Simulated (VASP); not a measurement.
A run of VASP 6.6.1 is set up as follows.

INCAR

```
  ALGO = Normal
  EDIFF = 1E-6
  EDIFFG = -0.04
  ENCUT = 600
  GGA = PE
  IBRION = 2
  ISIF = 3
  ISMEAR = 0
  ISPIN = 2
  LASPH = T
  LCHARG = F
  LMAXMIX = 6
  LORBIT = 11
  LREAL = F
  LWAVE = F
  MAGMOM = 7 0 0 0 0 0
  NELM = 150
  NSW = 90
  PREC = Accurate
  SIGMA = 0.1
```

Contents of KPOINTS:

```
k-points
0
Gamma
  4 4 4
```

File POSCAR:

```
GdAl2N3
1.0
    3.8359709400      0.0000000000      0.0000000000
    0.0000000000      3.8359709400      0.0000000000
    0.0000000000      0.0000000000      4.4698659000
Gd Al N
1 2 3
Direct
    0.0000000000      0.0000000000      0.5000000000
    0.0000000000      0.5000000000      0.5000000000
    0.5000000000      0.0000000000      0.5000000000
    0.0000000000      0.5000000000      0.0000000000
    0.5000000000      0.0000000000      0.0000000000
    0.0000000000      0.0000000000      0.0000000000
```

Potentials or basis: VASP PAW PBE potentials, release 64 (Gd, Al, N).

The run is started by

```sh
$ cat potpaw_PBE.64/Gd/POTCAR potpaw_PBE.64/Al/POTCAR potpaw_PBE.64/N/POTCAR > POTCAR
$ mpirun -np 1 vasp_std > vasp.out
```

**Question.** Predict the net moment.

**Answer.** -6.25 μB per cell.

**Question.** What does it give for the space group after relaxing (to 0.1 Å)?

**Answer.** P4/mmm (No. 123).

**Question.** Estimate the relaxed volume.

**Answer.** 20.02 Å³/atom.

**Question.** Predict the site moments.

**Answer.** Gd -6.18; Al -0.02; N +0.00, +0.34 (each value once) μB.

The path:
| step | energy change (eV) | largest force (eV/Å) | pressure (GPa) | volume (Å³) |
| --- | --- | --- | --- | --- |
| 1 | 0.0000 | 0.0000 | 91.71 | 65.77 |
| 2 | -19.5541 | 0.0000 | -9.26 | 133.82 |
| 3 | -19.1517 | 0.0000 | -4.07 | 120.27 |
| 4 | -19.5367 | 0.0000 | -8.38 | 131.50 |
| 5 | -19.9608 | 0.0000 | 9.84 | 113.72 |
| 6 | -20.6265 | 0.0000 | -0.81 | 120.30 |
| 7 | -20.6355 | 0.0000 | -0.06 | 119.73 |
| 8 | -20.6365 | 0.0000 | 0.33 | 119.44 |
| 9 | -20.6371 | 0.0000 | 0.16 | 119.94 |
| 10 | -20.6371 | 0.0000 | 0.27 | 119.87 |
| 11 | -20.6368 | 0.0000 | -0.37 | 120.47 |
| 12 | -20.6373 | 0.0000 | -0.15 | 120.09 |

Caveat: the k points lie up to 0.43 Å⁻¹ apart in the final cell; the volume moved by over 15 % at a fixed basis, so the end points are rough; a cell with one magnetic atom can't hold antiferromagnetic order, which such compounds often take; semilocal functionals describe open f shells poorly, which spoils levels, moments and volumes. The state reached can hang on the start; a lower one may exist.

Time and hardware: the PBE cell relaxation behind this (6 atoms in its input) needed 39 min of wall time on one MPI rank of AMD EPYC 9R45 (Zen 5). The host was shared with other jobs, which can slow a run.
